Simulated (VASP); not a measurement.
# Ho3F2 (Pm-3m) in VASP: a series of runs, part 2 of 2

VASP 6.6.1.

## Step 3: Relaxation of cell and atoms, PBE

This run uses another cell than the first one, of 22.53 Å³/atom.

Contents of INCAR:

```
PREC     = Accurate       # precision mode
ENCUT    = 600            # plane-wave cutoff, eV
EDIFF    = 1E-7           # SCF threshold, eV
ISMEAR   = 0              # smearing method
SIGMA    = 0.1            # smearing width, eV
LREAL    = F              # projectors in reciprocal space
LASPH    = T              # aspherical terms in the spheres
NELM     = 200            # most SCF steps
ALGO     = Normal         # electronic algorithm
ISIF     = 3              # what is computed and relaxed
LWAVE    = F              # write WAVECAR
LCHARG   = F              # write CHGCAR
GGA      = PE             # functional
IBRION   = 2              # ionic algorithm
NSW      = 100            # ionic steps
EDIFFG   = -0.01          # ionic threshold
GGA_COMPAT= F            
NELMIN   = 4            
LMAXMIX  = 6              # l up to which the mixer works
```

Contents of KPOINTS:

```
regular mesh
0
Gamma
  8 8 8
```

Contents of POSCAR:

```
Ho3F2
1.0
    4.8297144699      0.0000000000      0.0000000000
    0.0000000000      4.8297144699      0.0000000000
    0.0000000000      0.0000000000      4.8297144699
Ho F
3 2
Direct
    0.5000000000      0.0000000000      0.0000000000
    0.0000000000      0.5000000000      0.0000000000
    0.0000000000      0.0000000000      0.5000000000
    0.5000000000      0.5000000000      0.5000000000
    0.0000000000      0.0000000000      0.0000000000
```

Potentials or basis: VASP PAW PBE potentials, release 64 (Ho_3, F), 4f in core.

The run is started by

```console
$ cat potpaw_PBE.64/Ho_3/POTCAR potpaw_PBE.64/F/POTCAR > POTCAR
$ mpirun -np 1 vasp_std > vasp.out
```

OUTCAR:

```text
PREC = Accurate
   ENCUT = 600
   EDIFF = 1E-7
   ISMEAR = 0
   LREAL = F
   LASPH = T
   NELM = 200
   ISIF = 3
   GGA = PE
   IBRION = 2
   NSW = 100
   EDIFFG = -0.01
   NELMIN = 4

 ion  position               nearest neighbor table
   1  0.500  0.000  0.000-   5 2.41   5 2.41   2 3.42   3 3.42   2 3.42   2 3.42   3 3.42   3 3.42
                             3 3.42   2 3.42
   2  0.000  0.500  0.000-   5 2.41   5 2.41   1 3.42   3 3.42   1 3.42   3 3.42   3 3.42   3 3.42
                             1 3.42   1 3.42
   3  0.000  0.000  0.500-   5 2.41   5 2.41   1 3.42   1 3.42   2 3.42   2 3.42   2 3.42   2 3.42
                             1 3.42   1 3.42
   4  0.500  0.500  0.500-
   5  0.000  0.000  0.000-   1 2.41   2 2.41   3 2.41   3 2.41   2 2.41   1 2.41

  LATTYP: Found a simple cubic cell.
 ALAT       =     4.8297144699

  Lattice vectors:

 A1 = (   4.8297144699,   0.0000000000,   0.0000000000)
 A2 = (   0.0000000000,   4.8297144699,   0.0000000000)
 A3 = (   0.0000000000,   0.0000000000,   4.8297144699)

Analysis of symmetry for initial positions (statically):
=====================================================================
 Subroutine PRICEL returns:
 Original cell was already a primitive cell.

 Routine SETGRP: Setting up the symmetry group for a
 simple cubic supercell.

 Subroutine GETGRP returns: Found 48 space group operations
 (whereof 48 operations were pure point group operations)
 out of a pool of 48 trial point group operations.

The static configuration has the point symmetry O_h .

Analysis of symmetry for dynamics (positions and initial velocities):
=====================================================================
 Subroutine PRICEL returns:
 Original cell was already a primitive cell.

 Routine SETGRP: Setting up the symmetry group for a
 simple cubic supercell.

 Subroutine GETGRP returns: Found 48 space group operations
 (whereof 48 operations were pure point group operations)
 out of a pool of 48 trial point group operations.

The dynamic configuration has the point symmetry O_h .

 Subroutine INISYM returns: Found 48 space group operations
 (whereof 48 operations are pure point group operations),
 and found     1 'primitive' translations

----------------------------------------------------------------------------------------

                                     Primitive cell

  volume of cell :     112.6586

  direct lattice vectors                    reciprocal lattice vectors
     4.829714470  0.000000000  0.000000000     0.207051578  0.000000000  0.000000000
     0.000000000  4.829714470  0.000000000     0.000000000  0.207051578  0.000000000
     0.000000000  0.000000000  4.829714470     0.000000000  0.000000000  0.207051578

  length of vectors
     4.829714470  4.829714470  4.829714470     0.207051578  0.207051578  0.207051578

  position of ions in fractional coordinates (direct lattice)
     0.500000000  0.000000000  0.000000000
     0.000000000  0.500000000  0.000000000
     0.000000000  0.000000000  0.500000000
     0.500000000  0.500000000  0.500000000
     0.000000000  0.000000000  0.000000000

[... 35 lines left out ...]
            Coordinates               Weight
  0.000000  0.000000  0.000000      1.000000
  0.125000  0.000000  0.000000      6.000000
  0.250000  0.000000  0.000000      6.000000
  0.375000  0.000000  0.000000      6.000000
  0.500000  0.000000  0.000000      3.000000
  0.125000  0.125000  0.000000     12.000000
[... 16 lines left out ...]
  0.375000  0.375000  0.125000     24.000000
  0.500000  0.375000  0.125000     24.000000
 [... further k-points ...]
   k-points           NKPTS =     35   k-points in BZ     NKDIM =     35   number of bands    NBANDS=     24
   number of dos      NEDOS =    301   number of ions     NIONS =      5
   total plane-waves  NPLWV =  64000
   dimension x,y,z NGX =    40 NGY =   40 NGZ =   40
   dimension x,y,z NGXF=    80 NGYF=   80 NGZF=   80
   ions per type =               3   2
   NGX,Y,Z   is equivalent  to a cutoff of  13.77, 13.77, 13.77 a.u.
   NGXF,Y,Z  is equivalent  to a cutoff of  27.54, 27.54, 27.54 a.u.
 SYSTEM =  unknown system
   PREC   = accura    normal or accurate (medium, high low for compatibility)
   ISTART =      0    job   : 0-new  1-cont  2-samecut
   ICHARG =      2    charge: 1-file 2-atom 10-const
   ISPIN  =      1    spin polarized calculation?
   LNONCOLLINEAR =      F non collinear calculations
   LSORBIT =      F    spin-orbit coupling
   LASPH  =      T    aspherical Exc in radial PAW
   ENCUT  =  600.0 eV  44.10 Ry    6.64 a.u.   9.65  9.65  9.65*2*pi/ulx,y,z
   NELM   =    200;   NELMIN=  4; NELMDL= -5     # of ELM steps
   EDIFF  = 0.1E-06   stopping-criterion for ELM
   LREAL  =      F    real-space projection
   EDIFFG = -.1E-01   stopping-criterion for IOM
   NSW    =    100    number of steps for IOM
   IBRION =      2    ionic relax: 0-MD 1-quasi-New 2-CG
   NFREE  =      1    steps in history (QN), initial steepest desc. (CG)
   ISIF   =      3    stress and relaxation
   ISYM   =      2    0-nonsym 1-usesym 2-fastsym
   POTIM  = 0.5000    time-step for ionic-motion
   TEBEG  =    0.0;   TEEND  =   0.0 temperature during run
   PSTRESS=    0.0 pullay stress
   NELECT =      41.0000    total number of electrons
   NUPDOWN=      -1.0000    fix difference up-down
   EMIN   =  10.00;   EMAX   =-10.00  energy-range for DOS
   EFERMI =   0.00;   METHOD = LEGACY
   ISMEAR =     0;   SIGMA  =   0.10  broadening in eV -4-tet -1-fermi 0-gaus
   EFERMI_NEDOS =   21; number of points for ismear=-14 and -15
   IALGO  =     38    algorithm
   IMIX   =      4    mixing-type and parameters
     AMIX     =   0.40;   BMIX     =  1.00
     AMIX_MAG =   1.60;   BMIX_MAG =  1.00
  volume/ion in A,a.u.               =      22.53       152.05
  Fermi-wavevector in a.u.,A,eV,Ry     =   1.168821  2.208751 18.587497  1.366142
  Thomas-Fermi vector in A             =   2.305302
   LORBIT       =      0    0 simple, 1 ext, 2 COOP (PROOUT), +10 PAW based schemes
   GGA     = PE    functional components
   LHFCALC =     F    Hartree Fock is set to
   AEXX    =    0.0000 exact exchange contribution
   IVDW    =     0    specifies the selected vdW correction
   LEPSILON=     F    determine dielectric tensor
   LRPA    =     F    only Hartree local field effects (RPA)
 conjugate gradient relaxation of ions
 non-spin polarized calculation
 Gauss-broadening in eV      SIGMA  =   0.10
  energy-cutoff  :      600.00
  volume of cell :      112.66
 maximum number of plane-waves:      3840
 NGX is ok and might be reduce to    40
   NGX = 19   NGY = 19   NGZ = 19

--------------------------------------- Ionic step        1  -------------------------------------------

 number of electron      40.9999970 magnetization

 Free energy of the ion-electron system (eV)
  ---------------------------------------------------
  ext. energy  EPLUGINS =         0.00000000
  ---------------------------------------------------
  free energy    TOTEN  =       -21.48948452 eV

  energy without entropy =      -21.45685947  energy(sigma->0) =      -21.47317199

------------------------ aborting loop because EDIFF is reached ----------------------------------------

  FORCE on cell =-STRESS in cart. coord.  units (eV):
  Direction    XX          YY          ZZ          XY          YZ          ZX
  --------------------------------------------------------------------------------------
  -------------------------------------------------------------------------------------
  Total        0.7293145      0.7293145      0.7293145      0.0000000      0.0000000      0.0000000
  in kB       10.3719659     10.3719659     10.3719659      0.0000000      0.0000000      0.0000000
  external PRESSURE =      10.3719659 kB  Pullay stress =       0.0000000 kB
[... 65 lines left out ...]
--------------------------------------- Ionic step        3  -------------------------------------------

 number of electron      40.9999967 magnetization

 Free energy of the ion-electron system (eV)
  ---------------------------------------------------
  ext. energy  EPLUGINS =         0.00000000
  ---------------------------------------------------
  free energy    TOTEN  =       -21.49828685 eV

  energy without entropy =      -21.46629265  energy(sigma->0) =      -21.48228975

 E-fermi :   2.9999     XC(G=0):  -9.6698

 val. band max:        2.9885222666   @ k =   0.3750   0.2500   0.2500
 cond. band min:       3.0019542036   @ k =   0.3750   0.2500   0.2500
 fundamental gap:      0.0134319370
 Fermi energy:         2.9999286239

 k-point     1 :       0.0000    0.0000    0.0000
  band No.  band energies     occupation
      1     -24.5641      2.00000
      2     -22.0465      2.00000
      3     -22.0465      2.00000
      4     -22.0465      2.00000
      5     -21.5568      2.00000
      6     -21.5568      2.00000
[... 637 lines left out ...]
     23       3.8993      0.00000
     24       4.0079      0.00000

 [... further k-points ...]
[... 5 lines left out ...]
  --------------------------------------------------------------------------------------
  -------------------------------------------------------------------------------------
  Total       -0.0221702     -0.0221702     -0.0221702     -0.0000000     -0.0000000      0.0000000
  in kB       -0.3076404     -0.3076404     -0.3076404     -0.0000000     -0.0000000      0.0000000
  external PRESSURE =      -0.3076404 kB  Pullay stress =       0.0000000 kB
[... 20 lines left out ...]
  FREE ENERGIE OF THE ION-ELECTRON SYSTEM (eV)
  ---------------------------------------------------
  free  energy   TOTEN  =       -21.4982868462 eV

  energy  without entropy=      -21.4662926543  energy(sigma->0) =      -21.48228975

 reached required accuracy - stopping structural energy minimisation
```

Wall time 3.9 min (1 thread of Intel Xeon Platinum 8488C (Sapphire Rapids), shared host); peak memory 0.3 GiB.

Results:

| Item | Value |
| --- | --- |
| Free energy | -21.4983 eV |
| Relaxed volume | 23.09 Å³/atom |
| Relaxed cell | a = 4.869 Å, b = 4.869 Å, c = 4.869 Å, α = 90.00°, β = 90.00°, γ = 90.00° |
| Space group after relaxing (to 0.1 Å) | Pm-3m (No. 221) |
| Energy gained by relaxing | 1.8 meV/atom |
| Ionic steps | 3 |
| Pressure after relaxing | 0.0 GPa |
| Band gap on the k mesh | zero (an odd number of electrons rules out a gap without spin polarisation) |

Step by step:
```tsv
step	energy change (eV)	largest force (eV/Å)	pressure (GPa)	volume (Å³)
1	0.0000	0.0000	1.04	112.66
2	-0.0086	0.0000	0.14	115.05
3	-0.0088	0.0000	-0.03	115.46
```

Final structure:
```yaml
crystal:
  lattice:
    - [4.86944, 0.00000, 0.00000]
    - [0.00000, 4.86944, 0.00000]
    - [0.00000, 0.00000, 4.86944]
  atoms:
    - { symbol: Ho, position: [0.50000, 0.00000, 0.00000] }
    - { symbol: Ho, position: [0.00000, 0.50000, 0.00000] }
    - { symbol: Ho, position: [0.00000, 0.00000, 0.50000] }
    - { symbol: F, position: [0.50000, 0.50000, 0.50000] }
    - { symbol: F, position: [0.00000, 0.00000, 0.00000] }
```

Caveat: spin-orbit coupling is left out, which moves the levels of the heavy elements; the 4f electrons are frozen in the core, so they carry no moment and show no levels; the run has no spin polarisation. With open d or f shells a metallic result of PBE can be an artefact of self-interaction; +U or a hybrid may open a gap.
